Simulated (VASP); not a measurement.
Write the native input for VASP 6.6.1 that does the following.

* Task: single point
* Functional: PBEsol
* Potentials or basis: VASP PAW PBE potentials, release 64 (Zn)
* Cutoff: 520 eV
* k mesh: 10 × 10 × 13
* Occupations: fermi-dirac, width 0.1 eV
* Spin: no spin polarisation
* Dipole correction: no
* Further INCAR settings: ALGO = Normal; EDIFF = 1e-06; NBANDS = 25

The structure of Zn lies in POSCAR:

```
Zn
1.0
    4.4090257910      0.0000000000      0.0000000000
   -2.2045128955      3.8183283409      0.0000000000
    0.0000000000      0.0000000000      2.6891946292
Zn
3
Direct
    1.0000000000      0.0000000000      1.0000000000
    0.3333333333      0.6666666667      0.5000000000
    0.6666666667      0.3333333333      0.5000000000
```

This isn't the form of Zn at room conditions, which is hcp.

The input as run:

INCAR

```
SYSTEM = Zn
  ALGO = Normal
  EDIFF = 1E-6
  ENCUT = 520
  GGA = PS
  ISIF = 2
  ISMEAR = -1
  LASPH = .True.
  LCHARG = .True.
  LELF = .True.
  LREAL = .False.
  LVHAR = .True.
  LWAVE = .False.
  NBANDS = 25
  NELM = 60
  PREC = Accurate
  SIGMA = 0.1
```

KPOINTS

```
k-points
0
Gamma
  10 10 13
  0 0 0
```

Potentials or basis: VASP PAW PBE potentials, release 64 (Zn).

The run is started by

```console
$ cat potpaw_PBE.64/Zn/POTCAR > POTCAR
$ mpirun -np 1 vasp_std > vasp.out
```

Results of the run:

```json
{
  "Pressure": "-2.4 GPa",
  "Band gap on the k mesh": "zero (bands 18 and 19 overlap by 5.14 eV)"
}
```

Caveat: the PAW data sets were made with another functional, which shifts forces and pressure a little.

Wall time 68 s on 1 thread of Intel Xeon 8481C, on a shared host, peak memory 0.22 GiB.
